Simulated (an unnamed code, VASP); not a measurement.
**One calculation of GeSe, two programs**

```
CELL_PARAMETERS angstrom
3.96286 0.00000 0.00000
0.00000 4.23349 0.00000
0.00000 0.00000 22.70204
ATOMIC_POSITIONS crystal
Ge 0.75000 0.59896 0.20214
Ge 0.25000 0.09896 0.30888
Ge 0.58333 0.26563 0.45590
Ge 0.08333 0.76563 0.56264
Se 0.25000 0.01749 0.19822
Se 0.75000 0.51749 0.31279
Se 0.08333 0.68415 0.45199
Se 0.58333 0.18415 0.56656
```

Alike in both runs: task single point; functional PBE; dispersion D3(BJ); k mesh 7 × 6 × 1; occupations gaussian, width 0.05 eV; no spin polarisation.

```csv
,VASP,unnamed code
version,VASP 6.6.1,unnamed code
potentials or method,"VASP PAW PBE potentials, release 64 (Ge_d, Se)","scalar-relativistic, plane waves, PAW"
plane-wave cutoff (eV),410,420
valence electrons in the cell,80,120
```

VASP gave:

| Quantity | Value |
| --- | --- |
| gap on the k mesh at the Fermi level (eV) | 1.14 |
| least direct gap on the mesh (eV) | 1.45 |
| rms of the force components (eV/Å) | 0.060 |

Problem. What did the unnamed code give for the same quantities?

Solution. gap on the k mesh at the Fermi level (eV): 1.14; least direct gap on the mesh (eV): 1.45; rms of the force components (eV/Å): 0.056.

VASP's potentials hold 80 valence electrons a cell and the unnamed code's 120, so a difference there can come from the potentials and not from the codes. The unnamed code's warnings: dispersion switch in reach.

Cost of the runs:

|  | VASP | unnamed code |
| --- | --- | --- |
| wall time | not given | 78 s |
| run on | 1 core | 2 threads |
| processor | virtual AMD Turin | Arm Neoverse N1 |
| launch command | `mpirun -np 1 vasp_std > vasp.out` | `dft run input.yaml --threads 2 --pin off --max-ram 6144MiB --backend cpu --events-out ev --progress --plain --runs-dir out` |

Each run was timed once on a shared host, so it is rough. A time includes anything else that the run computed. The unnamed code was a development build. These times show the scale of the cost.
